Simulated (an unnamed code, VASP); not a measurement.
# Two plane-wave programs on FeCo2

```xyz
3
Lattice="0.0000 2.5708 2.5708 2.5708 0.0000 2.5708 2.5708 2.5708 0.0000" Properties=species:S:1:pos:R:3 pbc="T T T"
Fe    0.0000    0.0000    0.0000
Co    1.2854    1.2854    1.2854
Co    3.8562    3.8562    3.8562
```

Change from the starting cell: species swapped into the Al2Au type (Fm-3m, No. 225).

Alike in both runs: task single point; functional PBE; k mesh 6 × 6 × 6; occupations gaussian, width 0.1 eV; collinear spin.

|  | VASP | unnamed code |
| --- | --- | --- |
| version | VASP 6.6.1 | unnamed code |
| potentials or method | VASP PAW PBE potentials, release 64 (Fe, Co) | scalar-relativistic, plane waves, PAW |
| plane-wave cutoff (eV) | 520 | 420 |
| valence electrons in the cell | 26 | 50 |

The unnamed code gave:

- gap on the k mesh at the Fermi level (eV): none
- pressure (GPa): 20.2
- net moment per atom (μB): 0.89
- size of the moment on the site where the two differ most (μB): 0.63

**Question.** Which values does VASP return?

**Answer.** gap on the k mesh at the Fermi level (eV): none; pressure (GPa): 19.1; net moment per atom (μB): 0.90; size of the moment on the site where the two differ most (μB): 0.59.

Site moments also hang on the region over which each program counts them. A gap of «none» marks a metal or a gap that the smearing closes. VASP's potentials hold 26 valence electrons a cell and the unnamed code's 50, so a difference there can come from the potentials and not from the codes.

Run times:

- unnamed code: 2.6 s of wall time on 1 thread of an Intel Xeon Platinum 8581C (Emerald Rapids), started by `dft run input.yaml --threads 1 --pin off --max-ram 2560MiB --backend cpu --events-out ev --progress --plain --runs-dir out`.

Each run was timed once on a host shared with other jobs, which can slow it. A time includes anything else that the run computed. The unnamed code was a development build. These times show the scale of the cost.
